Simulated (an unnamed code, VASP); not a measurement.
## Cd4SeS3 in VASP and in the unnamed code

```xyz
8
Lattice="4.2418 0.0000 0.0000 0.0000 4.2418 0.0000 0.0000 0.0000 11.9615" Properties=species:S:1:pos:R:3 pbc="T T T"
Cd    2.1209    0.0000    7.4354
Cd    0.0000    2.1209   10.3535
Cd    2.1209    0.0000    1.6080
Cd    0.0000    2.1209    4.5261
Se    0.0000    0.0000    0.0000
S     2.1209    2.1209    3.0689
S     0.0000    0.0000    5.9807
S     2.1209    2.1209    8.8926
```

Alike in both runs: task single point; functional r2SCAN; k mesh 6 × 6 × 4; occupations gaussian, width 0.02 eV; no spin polarisation.

```csv
,VASP,unnamed code
version,VASP 6.6.1,unnamed code
potentials or method,"VASP PAW PBE potentials, release 64 (Cd, Se, S)","scalar-relativistic, plane waves, PAW"
plane-wave cutoff (eV),520,500
valence electrons in the cell,72,114
```

```csv
,VASP,unnamed code,unnamed code less VASP
gap on the k mesh at the Fermi level (eV),1.29,1.29,+0.007
least direct gap on the mesh (eV),1.29,1.29,+0.007
pressure (GPa),-1.2,-1.4,-0.25
rms of the force components (eV/Å),0.004,0.003,-0.0010
```

VASP's potentials were made for PBE, not for r2SCAN. Atom by atom the forces differ by 0.001 eV/Å (rms over components). VASP's potentials hold 72 valence electrons a cell and the unnamed code's 114, so a difference there can come from the potentials and not from the codes.

Cost of the runs:

- unnamed code: 113 s of wall time on 4 threads of an Arm Neoverse V2, started by `dft run input.yaml --threads 4 --pin off --max-ram 8192MiB --backend cpu --events-out ev --progress --plain --runs-dir out`.

Each run was timed once on a shared host, so it is rough. A time includes anything else that the run computed. The unnamed code was a development build.
